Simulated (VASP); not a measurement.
Co: single point with PBE

Crystal: Co.

```
Co
1.0
     2.50740    0.00000    0.00000
    -1.25370    2.17147    0.00000
     0.00000    0.00000    4.06990
Co
2
Direct
  0.33333 0.66667 0.25000
  0.66667 0.33333 0.75000
```

| Property | Result |
| --- | --- |
| Program | VASP 6.6.1 |
| Task | single point |
| Functional | PBE |
| Potentials or basis | VASP PAW PBE potentials, release 64 (Co_sv) |
| Cutoff | 690 eV |
| k mesh | 12 × 12 × 7 |
| Occupations | fermi-dirac, width 0.1 eV |
| Spin | no spin polarisation |
| Dipole correction | no |
| Further INCAR settings | ALGO = Normal; EDIFF = 1e-06; NBANDS = 24 |

```yaml
Pressure: -15.5 GPa
Band_gap_on_the_k_mesh: zero (bands 17 and 18 overlap by 1.35 eV)
```

Stress tensor (GPa, compression positive):
```
-14.76   0.00   0.00
  0.00 -14.76   0.00
  0.00   0.00 -16.86
```

Levels at points of the mesh, in eV from the Fermi level:
```
           k point  band 14  band 15  band 16  band 17  band 18  band 19  band 20  band 21
(0.00, 0.00, 0.00)    -1.38    -1.38    -1.00    -1.00    -0.13     0.11     0.11     6.63
(0.50, 0.00, 0.00)    -1.71    -1.36     0.26     0.34     0.41     1.84     3.71     9.71
```

Wall time 35 s on 1 thread of AMD EPYC 9R45 (Zen 5) (shared host), peak memory 0.14 GiB.

Caveat: the cell stands under tension; the run has no spin polarisation. Spin polarisation is off, so any magnetic state and its effect on volume and gap are missing.
